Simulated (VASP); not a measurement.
Runs of VASP 6.6.1 on HfO2. Symmetry: Fm-3m, No. 225, cubic system. The conventional cell has a = 5.058 Å, b = 5.058 Å, c = 5.058 Å, α = 90.00°, β = 90.00°, γ = 90.00°. Hf (site symmetry m-3m) has 8 O at 2.19 Å within 2.9 Å. Within 2.9 Å of O (site symmetry -43m) lie 4 Hf at 2.19 Å and 6 O at 2.53 Å. 

```csv
task,level,potentials or basis,k mesh,cutoff (eV),GW scheme,GW iterations,cutoff of the response function,frequency points,empty bands,gap on the mesh (eV),pressure (GPa)
single point,PBE,"VASP PAW PBE potentials, release 64 (Hf_pv, O)",6 × 6 × 6,600,-,-,-,-,-,3.82,1.9
single point,LDA,"VASP PAW LDA potentials, release 64 (Hf_pv, O)",6 × 6 × 6,600,-,-,-,-,-,(a),-12.3
single point,PBEsol,"VASP PAW PBE potentials, release 64 (Hf_pv, O)",6 × 6 × 6,600,-,-,-,-,-,(b),-6.1
single point,r2SCAN,"VASP PAW PBE potentials, release 64 (Hf_pv, O)",4 × 4 × 4,660,-,-,-,-,-,4.32,-4.3
single point,PBE,"VASP PAW PBE potentials, release 64 (Hf_pv, O)",4 × 4 × 4,600,-,-,-,-,-,3.82,1.9
single point,PBE,"VASP PAW PBE potentials, release 64 (Hf_pv, O)",10 × 10 × 10,600,-,-,-,-,-,3.82,1.9
```

Alike in all rows: no spin polarisation; cell a = 3.577 Å, angles 60.0°, 3 atoms; smearing gaussian 0.01 eV.

Question: Fill in the values left out.

Answer: (a) 3.61; (b) 3.69.

Caveats: some runs use coarse meshes; spin-orbit coupling is left out, which moves the levels of the heavy elements; the PAW data sets were made with another functional, which shifts forces and pressure a little (some runs).

A k mesh can miss the band edges, and the runs leave out spin-orbit coupling on Hf.

Wall-clock times with 3 atoms in the input: LDA single point, 6.2 s; PBE single point (3 runs), 5.1 to 18 s each; PBEsol single point, 7.9 s; r2SCAN single point, 22 s. They ran on one MPI rank of Intel Xeon 6975P-C (Granite Rapids). Launch command: `mpirun -np 1 vasp_std > vasp.out`. Each time covers all that its run computed. The hosts were shared with other jobs, which can slow a run.
